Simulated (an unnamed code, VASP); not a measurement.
**Al: VASP beside the unnamed code**

The input INCAR:

```
SYSTEM = Al
PREC = Accurate
ENCUT = 520
EDIFF = 1E-6
ISMEAR = 0
SIGMA = 0.15
LREAL = .FALSE.
LASPH = .TRUE.
NELM = 100
ALGO = Fast
ISIF = 2
LWAVE = .FALSE.
LCHARG = .FALSE.
GGA = PS
NBANDS = 18
```

The input KPOINTS:

```
Automatic mesh
0
G
  19 19 4
  0 0 0
```

Contents of POSCAR:

```
Al
1.0
    2.0239800000     -2.0239800000      0.0000000000
    2.0239800000      0.0000000000     -2.0239800000
    8.3845951346      8.3845951346      8.3845951346
Al
6
Direct
    0.6666666667      0.6666666667      0.0804481382
    0.0000000000      0.0000000000      0.8850904485
    0.3333333333      0.3333333333      0.2413766002
    0.6666666667      0.6666666667      0.5632335244
    0.0000000000      0.0000000000      0.4023050623
    0.3333333333      0.3333333333      0.7241619864
```

Input for the unnamed code:

```yaml
crystal:
  lattice:
    - [2.02398, -2.02398, 0.0]
    - [2.02398, 0.0, -2.02398]
    - [8.3845951346, 8.3845951346, 8.3845951346]
  atoms:
    - { symbol: Al, position: [0.6666666667, 0.6666666667, 0.0804481382] }
    - { symbol: Al, position: [0.0, 0.0, 0.8850904485] }
    - { symbol: Al, position: [0.3333333333, 0.3333333333, 0.2413766002] }
    - { symbol: Al, position: [0.6666666667, 0.6666666667, 0.5632335244] }
    - { symbol: Al, position: [0.0, 0.0, 0.4023050623] }
    - { symbol: Al, position: [0.3333333333, 0.3333333333, 0.7241619864] }
basis:
  ecutwfc: 420
kpoints:
  mp_grid: { grid: [19, 19, 4] }
hamiltonian:
  xc: pbesol
scf:
  occupations: { method: gaussian, width: 0.15 }
output:
  forces: true
  stress: true
  eigenvalues: true
```

Alike in both runs: task single point; functional PBEsol; k mesh 19 × 19 × 4; occupations gaussian, width 0.15 eV; no spin polarisation.

|  | VASP | unnamed code |
| --- | --- | --- |
| version | VASP 6.6.1 | unnamed code |
| potentials or method | VASP PAW PBE potentials, release 64 (Al) | scalar-relativistic, plane waves, PAW |
| plane-wave cutoff (eV) | 520 | 420 |
| valence electrons in the cell | 18 | 18 |

The unnamed code gave:

```
gap on the k mesh at the Fermi level (eV)                     : none
pressure (GPa)                                                : -3.2
traceless stress, the component that is largest in VASP (GPa) : -0.20
rms of the force components (eV/Å)                            : 0.170
```

Problem. What did VASP give for the same quantities?

Solution. gap on the k mesh at the Fermi level (eV): none; pressure (GPa): -3.2; traceless stress, the component that is largest in VASP (GPa): -0.20; rms of the force components (eV/Å): 0.171.

VASP's potentials were made for PBE, not for PBEsol. Atom by atom the forces differ by 0.001 eV/Å (rms over components). A gap of «none» marks a metal or a gap that the smearing closes. The functional is the same, so the differences come from potentials, cutoffs and numerics.

Time and hardware:

- unnamed code: 3.7 s of wall time on 2 threads of an Intel Xeon 6975P-C (Granite Rapids), started by `dft run input.yaml --threads 2 --pin off --max-ram 5120MiB --backend cpu --events-out ev --progress --plain --runs-dir out`.

Each time is that of a single run on a shared host, so it is rough. A time includes anything else that the run computed. The unnamed code was a development build.
